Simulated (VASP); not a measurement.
Here is a VASP 6.6.1 calculation.

The input INCAR:

```
SYSTEM = In2C
PREC     = Accurate       ! precision mode
ENCUT    = 520            ! plane-wave cutoff, eV
EDIFF    = 1E-6           ! SCF threshold, eV
ISMEAR   = 0              ! smearing method
SIGMA    = 0.2            ! smearing width, eV
LREAL    = .FALSE.        ! projectors in reciprocal space
LASPH    = .TRUE.         ! aspherical terms in the spheres
NELM     = 100            ! most SCF steps
ALGO     = Normal         ! electronic algorithm
ISIF     = 2              ! what is computed and relaxed
LWAVE    = .FALSE.        ! write WAVECAR
LCHARG   = .FALSE.        ! write CHGCAR
GGA      = PE             ! functional
NBANDS   = 39             ! bands
```

The input KPOINTS:

```
regular mesh
0
G
  6 4 4
  0 0 0
```

POSCAR

```
In2C
1.0
   -3.5636319724      0.0000000000      0.0000000000
    0.0000000000      0.0000000000     -5.0114657100
    0.0000000000     -6.1723916356      0.0000000000
In C
4 2
Direct
    1.0000000000      0.2471910524      0.6666666667
    0.5000000000      0.2471910524      0.1666666667
    0.5000000000      0.7528089476      0.8333333333
    1.0000000000      0.7528089476      0.3333333333
    0.0000000000      0.0000000000      0.0000000000
    0.5000000000      1.0000000000      0.5000000000
```

Potentials or basis: VASP PAW PBE potentials, release 64 (In_d, C).

Run with:

```console
$ cat potpaw_PBE.64/In_d/POTCAR potpaw_PBE.64/C/POTCAR > POTCAR
$ mpirun -np 1 vasp_std > vasp.out
```

(1) Predict the pressure.

(2) Estimate the band gap on the k mesh.

(3) Estimate the largest force.

## Answers

(1) -0.2 GPa.

(2) zero (bands 30 and 31 overlap by 1.42 eV).

(3) 0.006 eV/Å.

Caveat: spin-orbit coupling is left out, which moves the levels of the heavy elements.

Time and hardware: the PBE single point behind this (6 atoms in its input) took 89 s of wall time on one MPI rank of Intel Xeon 6975P-C (Granite Rapids). The host was shared with other jobs.
